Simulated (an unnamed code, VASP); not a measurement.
# One calculation of Ta3H, two programs

INCAR

```
  PREC = Accurate
  ENCUT = 520
  EDIFF = 1E-6
  ISMEAR = 0
  SIGMA = 0.1
  LREAL = False
  LASPH = True
  NELM = 60
  ALGO = Normal
  ISIF = 2
  LWAVE = False
  LCHARG = True
  LDIPOL = True
  IDIPOL = 3
  DIPOL = 0.5 0.5 0.316
  LELF = True
  LVHAR = True
  LVACPOTAV = True
  NBANDS = 44
```

Contents of KPOINTS:

```
regular mesh
0
Gamma
  6 6 1
```

POSCAR

```
Ta3H
1.0
    4.6002247492      0.0000000000      0.0000000000
   -2.3001123746      3.9839114959      0.0000000000
    0.0000000000      0.0000000000     22.4017722044
Ta H
6 2
Direct
    0.6666666667      0.3333333333      0.1785573018
    0.3333333333      0.6666666667      0.2204743848
    0.0000000000      0.0000000000      0.2623914678
    0.6666666667      0.3333333333      0.3016814391
    0.3333333333      0.6666666667      0.3385386112
    0.0000000000      0.0000000000      0.3750494438
    0.2518155770      0.6666666667      0.4237063085
    0.4148510896      0.6666666667      0.4237063085
```

Input for the unnamed code:

```yaml
crystal:
  lattice:
    - [4.6002247492, 0.0, 0.0]
    - [-2.3001123746, 3.9839114959, 0.0]
    - [0.0, 0.0, 22.4017722044]
  atoms:
    - { symbol: Ta, position: [0.6666666667, 0.3333333333, 0.1785573018] }
    - { symbol: Ta, position: [0.3333333333, 0.6666666667, 0.2204743848] }
    - { symbol: Ta, position: [0.0, 0.0, 0.2623914678] }
    - { symbol: Ta, position: [0.6666666667, 0.3333333333, 0.3016814391] }
    - { symbol: Ta, position: [0.3333333333, 0.6666666667, 0.3385386112] }
    - { symbol: Ta, position: [0.0, 0.0, 0.3750494438] }
    - { symbol: H, position: [0.251815577, 0.6666666667, 0.4237063085] }
    - { symbol: H, position: [0.4148510896, 0.6666666667, 0.4237063085] }
basis:
  ecutwfc: 420
kpoints:
  mp_grid: { grid: [6, 6, 1] }
hamiltonian:
  xc: lda
  pseudopotentials: { kind: paw, paw: { folder: soft_1 } }
scf:
  occupations: { method: gaussian, width: 0.1 }
output:
  forces: true
  eigenvalues: true
efield:
  axis: 3
  dipole_correction: true
  ramp_width: 0.04
```

Alike in both runs: task single point; functional LDA; k mesh 6 × 6 × 1; occupations gaussian, width 0.1 eV; no spin polarisation.

|  | VASP | unnamed code |
| --- | --- | --- |
| version | VASP 6.6.1 | unnamed code |
| potentials or method | VASP PAW LDA potentials, release 64 (Ta_pv, H) | scalar-relativistic, plane waves, PAW |
| plane-wave cutoff (eV) | 520 | 420 |
| valence electrons in the cell | 68 | 80 |

```tsv
	VASP	unnamed code	unnamed code less VASP
gap on the k mesh at the Fermi level (eV)	none	none	-
rms of the force components (eV/Å)	1.201	1.201	-0.0004
work function, face that differs most (eV)	3.24	3.23	-0.007
```

The unnamed code warns that its potentials were made for another functional, while VASP's fit it. LDA's correlation is that of Perdew and Zunger in VASP and of Perdew and Wang (1992) in the unnamed code. Atom by atom the forces differ by 0.024 eV/Å (rms over components). A gap of «none» marks a metal or a gap that the smearing closes. VASP's potentials hold 68 valence electrons a cell and the unnamed code's 80, so a difference there can come from the potentials and not from the codes. The unnamed code's warnings: vacuum below fermi.

Neither program's run includes spin-orbit coupling.

How long it took:

- unnamed code: 37 s of wall time on 1 thread of an Arm Neoverse V2, started by `dft run input.yaml --threads 1 --pin off --max-ram 3072MiB --backend cpu --events-out ev --progress --plain --runs-dir out`.

Each time is that of a single run on a shared host, so it is rough. A time includes anything else that the run computed. The unnamed code was a development build. These times show the scale of the cost.
